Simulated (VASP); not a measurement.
# W (I4/mmm) in VASP: further runs

W is run at these levels: LDA; tasks: electric field gradients.

Program: VASP 6.6.1. These are calculated values, not measurements. Logs are shortened: lines on timing, memory, paths and dates and some standing lists are left out, and cuts for length are marked.

**1. The cell of the first run**

It takes space group I4/mmm (No. 139, tetragonal). The conventional cell has a = 2.871 Å, b = 2.871 Å, c = 3.938 Å, α = 90.00°, β = 90.00°, γ = 90.00°. W (site symmetry 4/mmm) has 12 W at 2.83 to 2.87 Å within 3.7 Å.

**2. Electric field gradients, LDA (zz strain of -3 %)**

Input file INCAR:

```
SYSTEM = W
PREC = Accurate ; ENCUT = 400
EDIFF = 1E-8 ; ISMEAR = -1
SIGMA = 0.05 ; LREAL = .False.
LASPH = .True. ; NELM = 120
ALGO = Normal ; ISIF = 2
LWAVE = .False. ; LCHARG = .False.
GGA = CA ; LEFG = .True.
NBANDS = 13 ; GGA_COMPAT = .False.
```

Input file KPOINTS:

```
Automatic mesh
0
Gamma
  14 14 14
  0 0 0
```

Input file POSCAR:

```
W
1.0
    0.0000000000      2.0300000000      1.9691000000
    2.0300000000      0.0000000000      1.9691000000
    2.0300000000      2.0300000000      0.0000000000
W
1
Direct
    0.0000000000      0.0000000000      0.0000000000
```

Potentials or basis: VASP PAW LDA potentials, release 64 (W_sv).

Run with:

```
$ cat potpaw_LDA.64/W_sv/POTCAR > POTCAR
$ mpirun -np 1 vasp_std > vasp.out
```

OUTCAR:

```text
SYSTEM = W
   PREC = Accurate
   ENCUT = 400
   EDIFF = 1E-8
   ISMEAR = -1
   LREAL = .False.
   LASPH = .True.
   NELM = 120
   ISIF = 2
   GGA = CA

 ion  position               nearest neighbor table
   1  0.000  0.000  0.000-

  LATTYP: Found a body centered tetragonal cell.
 ALAT       =     2.8708535316
 C/A-ratio  =     1.3717871555

  Lattice vectors:

 A1 = (   0.0000000000,  -2.0300000000,  -1.9691000000)
 A2 = (   0.0000000000,   2.0300000000,  -1.9691000000)
 A3 = (   2.0300000000,   0.0000000000,   1.9691000000)

Analysis of symmetry for initial positions (statically):
=====================================================================
 Subroutine PRICEL returns:
 Original cell was already a primitive cell.

 Routine SETGRP: Setting up the symmetry group for a
 body centered tetragonal supercell.

 Subroutine GETGRP returns: Found 16 space group operations
 (whereof 16 operations were pure point group operations)
 out of a pool of 16 trial point group operations.

The static configuration has the point symmetry D_4h.

Analysis of symmetry for dynamics (positions and initial velocities):
=====================================================================
 Subroutine PRICEL returns:
 Original cell was already a primitive cell.

 Routine SETGRP: Setting up the symmetry group for a
 body centered tetragonal supercell.

 Subroutine GETGRP returns: Found 16 space group operations
 (whereof 16 operations were pure point group operations)
 out of a pool of 16 trial point group operations.

The dynamic configuration has the point symmetry D_4h.

 Subroutine INISYM returns: Found 16 space group operations
 (whereof 16 operations are pure point group operations),
 and found     1 'primitive' translations

----------------------------------------------------------------------------------------

                                     Primitive cell

  volume of cell :      16.2289

  direct lattice vectors                    reciprocal lattice vectors
     0.000000000  2.030000000  1.969100000    -0.246305419  0.246305419  0.253923112
[... 126 lines left out ...]
  ---------------------------------------------------
  free energy    TOTEN  =       -13.61521359 eV

  energy without entropy =      -13.60587644  energy(sigma->0) =      -13.61054502

 E-fermi :  10.5174     XC(G=0): -13.6877

 val. band max:       10.5170512534   @ k =  -0.3571   0.0000   0.1429
 cond. band min:      10.5433899616   @ k =   0.1429  -0.0000   0.0714
 fundamental gap:      0.0263387082
 Fermi energy:        10.5174062595

 k-point     1 :       0.0000    0.0000    0.0000
  band No.  band energies     occupation
      1     -62.7013      2.00000
      2     -26.5703      2.00000
      3     -26.5703      2.00000
      4     -26.5449      2.00000
      5       1.5505      2.00000
      6       9.7863      2.00000
      7       9.7863      2.00000
      8      10.1766      1.99781
      9      12.7467      0.00000
     10      13.3277      0.00000
     11      23.4139      0.00000
     12      28.2708      0.00000
     13      28.2708      0.00000
[... 354 lines left out ...]
  band No.  band energies     occupation
      1     -62.6299      2.00000
      2     -27.1873      2.00000
      3     -26.7548      2.00000
      4     -26.7132      2.00000
      5       4.3709      2.00000
      6       8.2202      2.00000
      7      10.3053      1.97163
      8      10.8949      0.00105
      9      12.4788      0.00000
     10      14.0234      0.00000
     11      25.1638      0.00000
     12      28.4151      0.00000
     13      30.4448      0.00000

 [... further k-points ...]

------------------------ aborting loop because EDIFF is reached ----------------------------------------

  FORCE on cell =-STRESS in cart. coord.  units (eV):
  Direction    XX          YY          ZZ          XY          YZ          ZX
  --------------------------------------------------------------------------------------
  -------------------------------------------------------------------------------------
  Total       -0.5307203     -0.5307203     -1.5099161      0.0000000      0.0000000     -0.0000000
  in kB      -52.3945883    -52.3945883   -149.0642721      0.0000000      0.0000000     -0.0000000
  external PRESSURE =     -84.6178162 kB  Pullay stress =       0.0000000 kB

 VOLUME and BASIS-vectors are now :
 -----------------------------------------------------------------------------
  energy-cutoff  :      400.00
  volume of cell :       16.23
      direct lattice vectors                 reciprocal lattice vectors
     0.000000000  2.030000000  1.969100000    -0.246305419  0.246305419  0.253923112
     2.030000000  0.000000000  1.969100000     0.246305419 -0.246305419  0.253923112
     2.030000000  2.030000000  0.000000000     0.246305419  0.246305419 -0.253923112

 POSITION                                       TOTAL-FORCE (eV/Angst)
 -----------------------------------------------------------------------------------
      0.00000      0.00000      0.00000         0.000000      0.000000      0.000000
 -----------------------------------------------------------------------------------
    total drift:                                0.000000      0.000000      0.000000

  FREE ENERGIE OF THE ION-ELECTRON SYSTEM (eV)
  ---------------------------------------------------
  free  energy   TOTEN  =       -13.6152135917 eV

  energy  without entropy=      -13.6058764422  energy(sigma->0) =      -13.61054502

 Electric field gradients (V/A^2)
---------------------------------------------------------------------
 ion       V_xx      V_yy      V_zz      V_xy      V_xz      V_yz
---------------------------------------------------------------------
   1     -12.939   -12.939    25.878    -0.001     0.001     0.001
---------------------------------------------------------------------

 Electric field gradients after diagonalization (V/A^2)
 (convention: |V_zz| > |V_xx| > |V_yy|)
----------------------------------------------------------------------
 ion       V_xx      V_yy      V_zz     asymmetry (V_yy - V_xx)/ V_zz
----------------------------------------------------------------------
   1     -12.940   -12.938    25.878       0.000
----------------------------------------------------------------------

           NMR quadrupolar parameters

 Cq : quadrupolar parameter    Cq=e*Q*V_zz/h
 eta: asymmetry parameters     (V_yy - V_xx)/ V_zz
 Q  : nuclear electric quadrupole moment in mb (millibarn)
----------------------------------------------------------------------
 ion       Cq(MHz)       eta       Q (mb)
----------------------------------------------------------------------
   1       0.063       0.000       1.000
----------------------------------------------------------------------
```

stdout:

```text
POSCAR found type information on POSCAR W
 POSCAR found :  1 types and       1 ions
 scaLAPACK will be used
 LDA part: xc-table for (Slater(with rela. corr.)+CA(PZ))
 , standard interpolation
 POSCAR, INCAR and KPOINTS ok, starting setup
 FFT: planning ... GRIDC
 FFT: planning ... GRID_SOFT
 FFT: planning ... GRID
 WAVECAR not read
 entering main loop
ion   1
```

Wall time 46 s (1 thread of Intel Xeon 8481C, shared host); peak memory 0.14 GiB.

Results:

| Item | Value |
| --- | --- |
| Free energy | -13.6152 eV |
| Pressure | -8.5 GPa |
| Band gap on the k mesh | zero (bands 7 and 8 overlap by 4.21 eV) |
| Largest electric field gradient by atom | W +25.9 V/Å² |

Stress tensor (GPa, compression positive):
```
 -5.24   0.00   0.00
  0.00  -5.24   0.00
  0.00   0.00 -14.91
```

Electric field gradients, principal values (V/Å²):
```csv
atom,least,middle,greatest (by size)
1 W,-12.938,-12.940,25.878
```

Caveat: the cell differs from its parent crystal (zz strain of -3 %); the stress differs along the axes, from -15 to -5 GPa; without QUAD_EFG the Cq values of the log hold for a quadrupole moment of 1 mb, not for the nuclei; spin-orbit coupling is left out, which moves the levels of the heavy elements.

**3. Electric field gradients, LDA (equal xx and yy strain of -3 %)**

Input file INCAR:

```
SYSTEM = W
  PREC = Accurate
  ENCUT = 400
  EDIFF = 1E-8
  ISMEAR = -1
  SIGMA = 0.05
  LREAL = .FALSE.
  LASPH = .TRUE.
  NELM = 120
  ALGO = Normal
  ISIF = 2
  LWAVE = .FALSE.
  LCHARG = .FALSE.
  LEFG = .TRUE.
  NBANDS = 13
  GGA_COMPAT = .FALSE.
```

Input file KPOINTS:

```
regular mesh
0
G
  14 14 14
  0 0 0
```

Input file POSCAR:

```
W
1.0
    0.0000000000      1.9691000000      2.0300000000
    1.9691000000      0.0000000000      2.0300000000
    1.9691000000      1.9691000000      0.0000000000
W
1
Direct
    0.0000000000      0.0000000000      0.0000000000
```

Potentials or basis: VASP PAW LDA potentials, release 64 (W_sv).

Run with:

```
$ cat potpaw_LDA.64/W_sv/POTCAR > POTCAR
$ mpirun -np 1 vasp_std > vasp.out
```

OUTCAR:

```text
SYSTEM = W
   PREC = Accurate
   ENCUT = 400
   EDIFF = 1E-8
   ISMEAR = -1
   LREAL = .FALSE.
   LASPH = .TRUE.
   NELM = 120
   ISIF = 2

 ion  position               nearest neighbor table
   1  0.000  0.000  0.000-

  LATTYP: Found a body centered tetragonal cell.
 ALAT       =     2.7847279257
 C/A-ratio  =     1.4579521262

  Lattice vectors:

 A1 = (  -1.9691000000,   0.0000000000,   2.0300000000)
 A2 = (   1.9691000000,   0.0000000000,   2.0300000000)
 A3 = (   0.0000000000,   1.9691000000,  -2.0300000000)

Analysis of symmetry for initial positions (statically):
=====================================================================
 Subroutine PRICEL returns:
 Original cell was already a primitive cell.

 Routine SETGRP: Setting up the symmetry group for a
 body centered tetragonal supercell.

 Subroutine GETGRP returns: Found 16 space group operations
 (whereof 16 operations were pure point group operations)
 out of a pool of 16 trial point group operations.

The static configuration has the point symmetry D_4h.

Analysis of symmetry for dynamics (positions and initial velocities):
=====================================================================
 Subroutine PRICEL returns:
 Original cell was already a primitive cell.

 Routine SETGRP: Setting up the symmetry group for a
 body centered tetragonal supercell.

 Subroutine GETGRP returns: Found 16 space group operations
 (whereof 16 operations were pure point group operations)
 out of a pool of 16 trial point group operations.

The dynamic configuration has the point symmetry D_4h.

[... 162 lines left out ...]
     11      23.8798      0.00000
     12      28.5490      0.00000
     13      29.5768      0.00000
[... 354 lines left out ...]
  band No.  band energies     occupation
      1     -62.1419      2.00000
      2     -26.7114      2.00000
      3     -26.2080      2.00000
      4     -26.1882      2.00000
      5       4.5954      2.00000
      6       8.4619      2.00000
      7      10.2781      2.00000
      8      11.7362      0.00000
      9      13.0116      0.00000
     10      14.8127      0.00000
     11      26.0225      0.00000
     12      28.9114      0.00000
     13      31.5079      0.00000

 [... further k-points ...]

------------------------ aborting loop because EDIFF is reached ----------------------------------------

  FORCE on cell =-STRESS in cart. coord.  units (eV):
  Direction    XX          YY          ZZ          XY          YZ          ZX
  --------------------------------------------------------------------------------------
  -------------------------------------------------------------------------------------
  Total       -0.1850536     -0.1850536      0.5796150      0.0000000     -0.0000000      0.0000000
  in kB      -18.8341683    -18.8341683     58.9913869      0.0000000     -0.0000000      0.0000000
  external PRESSURE =       7.1076834 kB  Pullay stress =       0.0000000 kB

 VOLUME and BASIS-vectors are now :
 -----------------------------------------------------------------------------
  energy-cutoff  :      400.00
  volume of cell :       15.74
      direct lattice vectors                 reciprocal lattice vectors
     0.000000000  1.969100000  2.030000000    -0.253923112  0.253923112  0.246305419
     1.969100000  0.000000000  2.030000000     0.253923112 -0.253923112  0.246305419
     1.969100000  1.969100000  0.000000000     0.253923112  0.253923112 -0.246305419

 POSITION                                       TOTAL-FORCE (eV/Angst)
 -----------------------------------------------------------------------------------
      0.00000      0.00000      0.00000         0.000000      0.000000      0.000000
 -----------------------------------------------------------------------------------
    total drift:                                0.000000     -0.000000     -0.000000

  FREE ENERGIE OF THE ION-ELECTRON SYSTEM (eV)
  ---------------------------------------------------
  free  energy   TOTEN  =       -13.6254069084 eV

  energy  without entropy=      -13.6158428593  energy(sigma->0) =      -13.62062488

 Electric field gradients (V/A^2)
---------------------------------------------------------------------
 ion       V_xx      V_yy      V_zz      V_xy      V_xz      V_yz
---------------------------------------------------------------------
   1      13.000    13.000   -26.000     0.000     0.001     0.001
---------------------------------------------------------------------

 Electric field gradients after diagonalization (V/A^2)
 (convention: |V_zz| > |V_xx| > |V_yy|)
----------------------------------------------------------------------
 ion       V_xx      V_yy      V_zz     asymmetry (V_yy - V_xx)/ V_zz
----------------------------------------------------------------------
   1      13.000    13.000   -26.000       0.000
----------------------------------------------------------------------

           NMR quadrupolar parameters

 Cq : quadrupolar parameter    Cq=e*Q*V_zz/h
 eta: asymmetry parameters     (V_yy - V_xx)/ V_zz
 Q  : nuclear electric quadrupole moment in mb (millibarn)
----------------------------------------------------------------------
 ion       Cq(MHz)       eta       Q (mb)
----------------------------------------------------------------------
   1      -0.063       0.000       1.000
----------------------------------------------------------------------
```

Run time: 30 s. Hardware: 1 thread of Intel Xeon 8481C, shared host; peak memory 0.14 GiB.

What came out:

* Free energy: -13.6254 eV
* Pressure: 0.7 GPa
* Band gap on the k mesh: zero (bands 7 and 8 overlap by 4.14 eV)
* Largest electric field gradient by atom: W -26.0 V/Å²

Electric field gradients, principal values (V/Å²):
```
atom   least  middle  greatest (by size)
 1 W  13.000  13.000             -26.000
```

Caveat: the cell differs from its parent crystal (equal xx and yy strain of -3 %); the stress differs along the axes, from -2 to 6 GPa; without QUAD_EFG the Cq values of the log hold for a quadrupole moment of 1 mb, not for the nuclei; spin-orbit coupling is left out, which moves the levels of the heavy elements.

The gap in the log of VASP goes by the Fermi energy; the results here count the filled bands.